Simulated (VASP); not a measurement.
Input of a VASP 6.6.1 run:

The input INCAR:

```
PREC = Accurate
ENCUT = 500
EDIFF = 1E-7
ISMEAR = 0
SIGMA = 0.01
LREAL = F
LASPH = T
NELM = 120
ALGO = Normal
ISIF = 3
LWAVE = F
LCHARG = F
GGA = PS
IBRION = 2
NSW = 100
EDIFFG = -0.002
PSTRESS = 150.0
GGA_COMPAT = F
NELMIN = 4
```

File KPOINTS:

```
Automatic mesh
0
Gamma
  6 6 6
```

POSCAR

```
Se
1.0
    4.0376719903      0.0000000000      0.0000000000
   -2.0188359952      3.4967265158      0.0000000000
    0.0000000000      0.0000000000      5.1227042719
Se
3
Direct
    0.2487243637      0.0000000000      0.3333333333
    0.0000000000      0.2487243637      0.6666666667
    0.7512756363      0.7512756363      0.0000000000
```

Potentials or basis: VASP PAW PBE potentials, release 64 (Se).

Launch:

```bash
$ cat potpaw_PBE.64/Se/POTCAR > POTCAR
$ mpirun -np 1 vasp_std > vasp.out
```

(1) Estimate the relaxed volume.

(2) What does it give for the relaxed cell?

(3) What does it give for the space group after relaxing (to 0.1 Å)?

(4) Predict the band gap on the k mesh.

## Answers

(1) 18.89 Å³/atom.

(2) a = 3.563 Å, b = 3.563 Å, c = 5.154 Å, α = 90.00°, β = 90.00°, γ = 120.00°.

(3) P3_121 (No. 152).

(4) zero (bands 9 and 10 overlap by 0.04 eV).

Caveat: the cell is relaxed towards a set pressure, so the run minimises the enthalpy, not the energy; the volume moved by over 15 % at a fixed basis, so the end points are rough; the PAW data sets were made with another functional, which shifts forces and pressure a little.

Timing: the PBEsol cell relaxation behind this (3 atoms in its input) took 4.5 min on one MPI rank of Intel Xeon 8481C. The host was shared, so the time is rough.
